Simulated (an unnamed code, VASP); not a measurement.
**Ru in VASP and in the unnamed code**

```xyz
2
Lattice="2.2564 0.0000 0.0000 -1.1282 1.9541 0.0000 0.0000 0.0000 3.6228" Properties=species:S:1:pos:R:3 pbc="T T T"
Ru    0.0000    1.3027    0.9057
Ru    1.1282    0.6514    2.7171
```

Change from the starting cell: volume scaled by 0.58, LAPW.

Alike in both runs: task single point; functional PBE; k mesh 18 × 18 × 10; occupations fermi-dirac, width 0.08 eV; no spin polarisation.

|  | VASP | unnamed code |
| --- | --- | --- |
| version | VASP 6.6.1 | unnamed code |
| potentials or method | VASP PAW PBE potentials, release 64 (Ru_pv), cutoff 500 eV | all-electron LAPW, scalar-relativistic |

```tsv
	VASP	unnamed code	unnamed code less VASP
pressure (GPa)	599.7	588.9	-10.75
traceless stress, the component that is largest in VASP (GPa)	0.94	0.18	-0.758
```

Both programs put the cell under a high pressure, so it lies far from rest at this level. The unnamed code ran all-electron here, and VASP with PAW potentials.

Noted on VASP's run: the cell as given lies far from equilibrium.

Time and hardware:

- unnamed code: 51 s of wall time on 1 thread of an AMD EPYC 7R43 (Zen 3), started by `dft run input.yaml --threads 1 --pin off --max-ram 2048MiB --backend cpu --events-out ev --progress --plain --runs-dir out`.

Each time is that of a single run on a shared host, so it is rough. A run may also have computed things that aren't shown. The unnamed code was a development build. These times show the scale of the cost.
